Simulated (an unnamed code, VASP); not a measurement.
# BC4 in VASP and in the unnamed code

The input INCAR:

```
SYSTEM = BC4
  PREC = Accurate
  ENCUT = 1000
  EDIFF = 1E-6
  ISMEAR = 0
  SIGMA = 0.1
  LREAL = .False.
  LASPH = .True.
  NELM = 200
  ALGO = Normal
  ISIF = 2
  LWAVE = .False.
  LCHARG = .False.
  ISPIN = 2
  MAGMOM = 0 1 1 1 1
  LORBIT = 11
  LDIPOL = .True.
  IDIPOL = 3
  DIPOL = 0.5 0.5 0.304
  GGA = PE
  NBANDS = 22
  GGA_COMPAT = .False.
  NELMDL = -8
```

Contents of KPOINTS:

```
regular mesh
0
Gamma
  6 4 1
  0 0 0
```

POSCAR

```
BC4
1.0
    2.8975320543      0.0000000000      0.0000000000
    0.0000000000      4.3407005323      0.0000000000
    0.0000000000      0.0000000000     26.2844102400
B C
1 4
Direct
    0.0000000000      0.5000000000      0.3043629257
    0.7518030940      0.0000000000      0.3331168992
    0.2481969060      0.0000000000      0.3331168992
    0.2481969060      0.0000000000      0.2756089521
    0.7518030940      0.0000000000      0.2756089521
```

Input for the unnamed code:

```yaml
crystal:
  lattice:
    - [2.8975320543, 0.0, 0.0]
    - [0.0, 4.3407005323, 0.0]
    - [0.0, 0.0, 26.28441024]
  atoms:
    - { symbol: B, position: [0.0, 0.5, 0.3043629257] }
    - { symbol: C, position: [0.751803094, 0.0, 0.3331168992], spin: 1.0 }
    - { symbol: C, position: [0.248196906, 0.0, 0.3331168992], spin: 1.0 }
    - { symbol: C, position: [0.248196906, 0.0, 0.2756089521], spin: 1.0 }
    - { symbol: C, position: [0.751803094, 0.0, 0.2756089521], spin: 1.0 }
  periodic: [true, true, false]
basis:
  ecutwfc: 420
kpoints:
  mp_grid: { grid: [6, 4, 1] }
hamiltonian:
  xc: pbe
scf:
  occupations: { method: gaussian, width: 0.1 }
  lower_state_search: "off"
output:
  forces: true
  stress: true
  eigenvalues: true
  populations: true
magnetization:
  spin_polarized: true
```

Alike in both runs: task single point; functional PBE; k mesh 6 × 4 × 1; occupations gaussian, width 0.1 eV; collinear spin.

|  | VASP | unnamed code |
| --- | --- | --- |
| version | VASP 6.6.1 | unnamed code |
| potentials or method | VASP PAW PBE potentials, release 64 (B_h, C_h) | scalar-relativistic, plane waves, PAW |
| plane-wave cutoff (eV) | 1000 | 420 |
| valence electrons in the cell | 19 | 19 |

|  | VASP | unnamed code | unnamed code less VASP |
| --- | --- | --- | --- |
| gap on the k mesh at the Fermi level (eV) | none | none | - |
| rms of the force components (eV/Å) | 0.009 | 0.001 | -0.0083 |
| net moment per atom (μB) | 0.01 | 0.01 | 0.000 |

Atom by atom the forces differ by 0.008 eV/Å (rms over components). A gap of «none» marks a metal or a gap that the smearing closes. The unnamed code's warnings: seeded moment not kept.

The k mesh is coarse, so the values compare programs but aren't converged.

Time and hardware:

- unnamed code: 17 s of wall time on 1 thread of an Arm Neoverse V2, started by `dft run input.yaml --threads 1 --pin off --max-ram 2048MiB --backend cpu --events-out ev --progress --plain --runs-dir out`.

Each time is that of a single run on a shared host, so it is rough. A time includes anything else that the run computed. The unnamed code was a development build.
